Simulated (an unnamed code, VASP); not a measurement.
## One calculation of Eu, two programs

```
Eu
1.0
    -2.05443    2.05443    2.05443
     2.05443   -2.05443    2.05443
     2.05443    2.05443   -2.05443
Eu
1
Cartesian
  0.0000 0.0000 0.0000
```

Alike in both runs: task single point; functional LDA; k mesh 11 × 11 × 11; occupations fermi-dirac, width 0.6 eV; collinear spin.

|  | VASP | unnamed code |
| --- | --- | --- |
| version | VASP 6.6.1 | unnamed code |
| potentials or method | VASP PAW PBE potentials, release 64 (Eu) | plane waves (420 eV) with PAW, scalar-relativistic |
| plane-wave cutoff (eV) | 520 | 420 |
| valence electrons in the cell | 17 | 17 |

```csv
,VASP,unnamed code,unnamed code less VASP
pressure (GPa),0.7,0.9,+0.23
net moment per atom (μB),6.79,6.86,+0.075
size of the moment on the site where the two differ most (μB),6.32,6.61,+0.299
```

VASP's potentials were made for PBE, not for LDA, and the unnamed code warns of the same on its side. LDA's correlation is that of Perdew and Zunger in VASP and of Perdew and Wang (1992) in the unnamed code. Site moments also hang on the region over which each program counts them. The unnamed code's warnings: stability check not made.

Spin-orbit coupling is off throughout.

Cost of the runs:

|  | VASP | unnamed code |
| --- | --- | --- |
| wall time | not given | 4.8 s |
| run on | 1 core | 2 threads |
| processor | Intel Xeon 6975P-C (Granite Rapids) | Arm Neoverse V1 |
| launch command | `mpirun -np 1 vasp_std > vasp.out` | `dft run input.yaml --threads 2 --pin off --max-ram 5120MiB --backend cpu --events-out ev --progress --plain --runs-dir out` |

Each time is that of a single run on a shared host, so it is rough. A run may also have computed things that aren't shown. The unnamed code was a development build. These times show the scale of the cost.
